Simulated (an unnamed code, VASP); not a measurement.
One calculation of Ag, two programs

INCAR

```
SYSTEM = Ag
AGGAC = 1.0
AGGAX = 1.0
ALDAC = 0.0
ALDAX = 1.0
ALGO = Normal
EDIFF = 1E-7
EDIFFG = -0.01
ENCUT = 600
GGA = B5
IBRION = 2
ISIF = 3
ISMEAR = -1
LASPH = .TRUE.
LCHARG = .FALSE.
LREAL = .FALSE.
LWAVE = .FALSE.
NELM = 100
NSW = 80
PREC = Accurate
SIGMA = 0.1
```

The input KPOINTS:

```
k-points
0
G
  5 5 5
  0 0 0
```

The input POSCAR:

```
Ag
1.0
    5.1482893941      0.0000000000      0.0000000000
    0.0000000000      5.1482893941      0.0000000000
    0.0000000000      0.0000000000      5.1482893941
Ag
8
Direct
    0.0000000000      0.0000000000      0.0000000000
    0.5000000000      0.5000000000      0.5000000000
    0.2500000000      0.0000000000      0.5000000000
    0.7500000000      0.0000000000      0.5000000000
    0.5000000000      0.2500000000      0.0000000000
    0.5000000000      0.7500000000      0.0000000000
    0.0000000000      0.5000000000      0.2500000000
    0.0000000000      0.5000000000      0.7500000000
```

Input for the unnamed code:

```yaml
crystal:
  lattice:
    - [5.1482893941, 0.0, 0.0]
    - [0.0, 5.1482893941, 0.0]
    - [0.0, 0.0, 5.1482893941]
  atoms:
    - { symbol: Ag, position: [0.0, 0.0, 0.0] }
    - { symbol: Ag, position: [0.5, 0.5, 0.5] }
    - { symbol: Ag, position: [0.25, 0.0, 0.5] }
    - { symbol: Ag, position: [0.75, 0.0, 0.5] }
    - { symbol: Ag, position: [0.5, 0.25, 0.0] }
    - { symbol: Ag, position: [0.5, 0.75, 0.0] }
    - { symbol: Ag, position: [0.0, 0.5, 0.25] }
    - { symbol: Ag, position: [0.0, 0.5, 0.75] }
hamiltonian:
  xc: blyp
  pseudopotentials:
    kind: paw
    paw:
      Ag: "pseudopotentials/Ag.paw"
basis:
  ecutwfc: 420
  fft_grid_basis: typed
kpoints:
  mp_grid: { grid: [5, 5, 5], shift: [0, 0, 0] }
magnetization:
  spin_polarized: false
scf:
  occupations: { method: fermi_dirac, width: 0.1 }
relax:
  max_steps: 60
  f_tol: 0.01
  cell: {}
```

Alike in both runs: task relaxation of cell and atoms; functional BLYP; k mesh 5 × 5 × 5; occupations fermi-dirac, width 0.1 eV; no spin polarisation.

|  | VASP | unnamed code |
| --- | --- | --- |
| version | VASP 6.6.1 | unnamed code |
| potentials or method | VASP PAW PBE potentials, release 64 (Ag), cutoff 600 eV | plane waves (420 eV) with PAW, scalar-relativistic |
| valence electrons in the cell | 88 | 152 |

```tsv
	VASP	unnamed code	unnamed code less VASP
relaxed volume (Å³/atom)	19.94	19.92	-0.017
relaxed cell length with the largest relative difference (Å)	5.423	5.422	-0.0016
```

VASP's potentials were made for PBE, not for BLYP. VASP's potentials hold 88 valence electrons a cell and the unnamed code's 152, so a difference there can come from the potentials and not from the codes.

Noted on VASP's run: the volume moved by over 15 %.

Cost of the runs:

|  | unnamed code | VASP |
| --- | --- | --- |
| wall time | 7 s | not given |
| run on | 4 threads | 1 core |
| processor | Arm Neoverse V2 | Intel Xeon Platinum 8488C (Sapphire Rapids) |
| launch command | `dft run input.yaml --threads 4 --pin off --max-ram 8192MiB --backend cpu --events-out ev --progress --plain --runs-dir out` | `mpirun -np 1 vasp_std > vasp.out` |

Each run was timed once on a host shared with other jobs, which can slow it. The unnamed code's time covers its whole relaxation, of 5 steps. The unnamed code was a development build.
